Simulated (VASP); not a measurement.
The system is MnO.

```
Mn O
1.0
     0.00000    2.22200    2.22200
     2.22200    0.00000    2.22200
     2.22200    2.22200    0.00000
Mn O
1 1
Cartesian
  0.0000 0.0000 0.0000
  2.2220 2.2220 2.2220
```

Base run:

| Quantity | Value |
| --- | --- |
| Program | VASP 6.6.1 |
| Functional | PBE |
| Potentials or basis | VASP PAW PBE potentials, release 64 (Mn_pv, O) |
| Cutoff | 600 eV |
| k mesh | 7 × 7 × 7 |
| Occupations | gaussian, width 0.05 eV |
| Spin | collinear spin, ferromagnetic start |
| Starting moments | [5.0, 0.0] μB |

Its results: pressure -1.0 GPa.

Task: After a change of settings the same cell gave: pressure -33.8 GPa. Which change was it?
A. fixed moment from none to 5 μB
B. moments at the start from [5.0, 0.0] to [1.25, 0.0]; fixed moment from none to 1.25 μB
C. spin from collinear spin, ferromagnetic start to no spin polarisation; further incar settings from ALGO = Normal; EDIFF = 1e-06; NBANDS = 20 to ALGO = Normal; EDIFF = 1e-06; NBANDS = 16
D. moments at the start from [5.0, 0.0] to [2.5, 0.0]; fixed moment from none to 2.5 μB

Result: C.

Caveats: a cell with one magnetic atom can't hold antiferromagnetic order, which such compounds often take (at least some runs); the cell stands under tension (at least some runs); an odd number of electrons without spin polarisation forces a metal (at least some runs); a magnetic or distorted state may lie lower (at least some runs).

Timing: 5 timed runs behind this (PBE single point; inputs of 2 atoms) needed 14 to 36 s of wall time each (median 33 s), on one MPI rank of Intel Xeon 8481C. Launch command: `mpirun -np 1 vasp_std > vasp.out`. The hosts were shared, so the times are rough.
